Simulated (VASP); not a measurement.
Hg: single point with PBEsol

The system is Hg.

```
Hg
1.0
     4.01940    0.00000    0.00000
     0.00000    4.01940    0.00000
     0.00000    0.00000    4.01940
Hg
1
Direct
  0.00000 0.00000 0.00000
```

- Program: VASP 6.6.1
- Task: single point
- Functional: PBEsol
- Potentials or basis: VASP PAW PBE potentials, release 64 (Hg)
- Cutoff: 500 eV
- k mesh: 6 × 6 × 6
- Occupations: fermi-dirac, width 0.1 eV
- Spin: no spin polarisation

```json
{
  "Pressure": "-0.7 GPa",
  "Band gap on the k mesh": "1.81 eV (least direct gap 3.94 eV)"
}
```

Levels at points of the mesh, in eV from the valence-band top:
```csv
k point,band 3,band 4,band 5,band 6,band 7,band 8,band 9,band 10
"(0.00, 0.00, 0.00)",-4.71,-4.71,-4.71,-3.39,7.12,7.12,7.12,8.38
"(0.50, 0.00, 0.00)",-4.79,-4.79,-4.70,-2.13,1.81,8.34,8.34,10.89
"(0.50, 0.50, 0.00)",-4.78,-4.78,-4.61,-1.04,3.11,3.11,6.70,9.53
"(0.50, 0.50, 0.50)",-4.90,-4.60,-4.60,0.00,4.34,4.34,4.34,8.56
```

Wall time 12 s on 1 thread of AMD EPYC 7R43 64-Core Processor (Zen 3) (shared host), peak memory 0.12 GiB.

Caveat: the PAW data sets were made with another functional, which shifts forces and pressure a little; spin-orbit coupling is left out, which moves the levels of the heavy elements. A k mesh can miss the band edges.
